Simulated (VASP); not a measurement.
Wanted: the native input for a VASP 6.6.1 run.

```
Task                   : single point
Functional             : PBE
Potentials or basis    : VASP PAW PBE potentials, release 64 (Co, H)
Cutoff                 : 600 eV
k mesh                 : 15 × 15 × 15
Occupations            : gaussian, width 0.1 eV
Spin                   : no spin polarisation
Dipole correction      : no
Further INCAR settings : ALGO = Normal; EDIFF = 1e-06; NBANDS = 14
```

The structure of CoH4 lies in POSCAR:

```
CoH4
1.0
    2.9730826251      0.0000000000      0.0000000000
    0.0000000000      2.9730826251      0.0000000000
    0.0000000000      0.0000000000      2.9730826251
Co H
1 4
Direct
    0.0000000000      0.0000000000      0.0000000000
    0.2902858080      0.7097141920      0.7097141920
    0.7097141920      0.2902858080      0.7097141920
    0.7097141920      0.7097141920      0.2902858080
    0.2902858080      0.2902858080      0.2902858080
```

One way to write it, as run:

INCAR

```
SYSTEM = CoH4
PREC     = Accurate       ! precision mode
ENCUT    = 600            ! plane-wave cutoff, eV
EDIFF    = 1E-6           ! SCF threshold, eV
ISMEAR   = 0              ! smearing method
SIGMA    = 0.1            ! smearing width, eV
LREAL    = .False.        ! projectors in reciprocal space
LASPH    = .True.         ! aspherical terms in the spheres
NELM     = 120            ! most SCF steps
ALGO     = Normal         ! electronic algorithm
ISIF     = 2              ! what is computed and relaxed
LWAVE    = .False.        ! write WAVECAR
LCHARG   = .True.         ! write CHGCAR
GGA      = PE             ! functional
LELF     = .True.         ! ELF
LVHAR    = .True.       
NBANDS   = 14             ! bands
GGA_COMPAT= .False.
```

KPOINTS

```
regular mesh
0
Gamma
  15 15 15
  0 0 0
```

Potentials or basis: VASP PAW PBE potentials, release 64 (Co, H).

Command:

```sh
$ cat potpaw_PBE.64/Co/POTCAR potpaw_PBE.64/H/POTCAR > POTCAR
$ mpirun -np 1 vasp_std > vasp.out
```

Results of the run:

- Pressure: -0.1 GPa
- Largest force: 0.035 eV/Å
- Band gap on the k mesh: zero (an odd number of electrons rules out a gap without spin polarisation)

Caveat: an odd number of electrons without spin polarisation forces a metal; a magnetic or distorted state may lie lower; the run has no spin polarisation.

Wall time 31 s on 1 thread of AMD EPYC 7R13 Processor (Zen 3), on a shared host, peak memory 0.15 GiB.
